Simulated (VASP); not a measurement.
Write the native input for VASP 6.6.1 that does the following.

| Item | Value |
| --- | --- |
| Task | single point |
| Functional | PBEsol |
| Dispersion | D4 |
| Potentials or basis | VASP PAW PBE potentials, release 64 (Se, W_sv, Te) |
| Cutoff | 400 eV |
| k mesh | 12 × 12 × 1 |
| Occupations | gaussian, width 0.04 eV |
| Spin | no spin polarisation |
| Dipole correction | yes |
| Further INCAR settings | ALGO = Normal; EDIFF = 1e-06; NBANDS = 20; NELMDL = -8 |

The structure of TeWSe (r_r1.a) lies in POSCAR:

```
TeWSe
1.0
    3.3146613598      0.0000000000      0.0000000000
   -1.6573306799      2.8705809425      0.0000000000
    0.0000000000      0.0000000000     26.2800000000
Se W Te
1 1 1
Direct
    0.6666666667      0.3333333333      0.2903987723
    0.3333333333      0.6666666667      0.3528562672
    0.6666666667      0.3333333333      0.4249384524
```

One way to write it, as run:

INCAR

```
SYSTEM = TeWSe
PREC     = Accurate       ! precision mode
ENCUT    = 400            ! plane-wave cutoff, eV
EDIFF    = 1E-6           ! SCF threshold, eV
ISMEAR   = 0              ! smearing method
SIGMA    = 0.04           ! smearing width, eV
LREAL    = .False.        ! projectors in reciprocal space
LASPH    = .True.         ! aspherical terms in the spheres
NELM     = 120            ! most SCF steps
ALGO     = Normal         ! electronic algorithm
ISIF     = 2              ! what is computed and relaxed
LWAVE    = .False.        ! write WAVECAR
LCHARG   = .False.        ! write CHGCAR
LDIPOL   = .True.       
IDIPOL   = 3            
DIPOL    = 0.5 0.5 0.356
GGA      = PS             ! functional
IVDW     = 13             ! dispersion correction
NBANDS   = 20             ! bands
GGA_COMPAT= .False.      
NELMDL   = -8
```

KPOINTS

```
regular mesh
0
Gamma
  12 12 1
  0 0 0
```

Potentials or basis: VASP PAW PBE potentials, release 64 (Se, W_sv, Te).

Run with:

```console
$ cat potpaw_PBE.64/Se/POTCAR potpaw_PBE.64/W_sv/POTCAR potpaw_PBE.64/Te/POTCAR > POTCAR
$ mpirun -np 1 vasp_std > vasp.out
```

It gave:

The largest force is 0.057 eV/Å, the band gap on the k mesh is 1.46 eV, indirect (least direct gap 1.77 eV) and the dispersion energy per atom is -0.219 eV.

Caveat: the PAW data sets were made with another functional, which shifts forces and pressure a little; spin-orbit coupling is left out, which moves the levels of the heavy elements.

Wall time 69 s on 1 thread of Intel(R) Xeon(R) 6975P-C (Granite Rapids), on a shared host, peak memory 0.34 GiB.
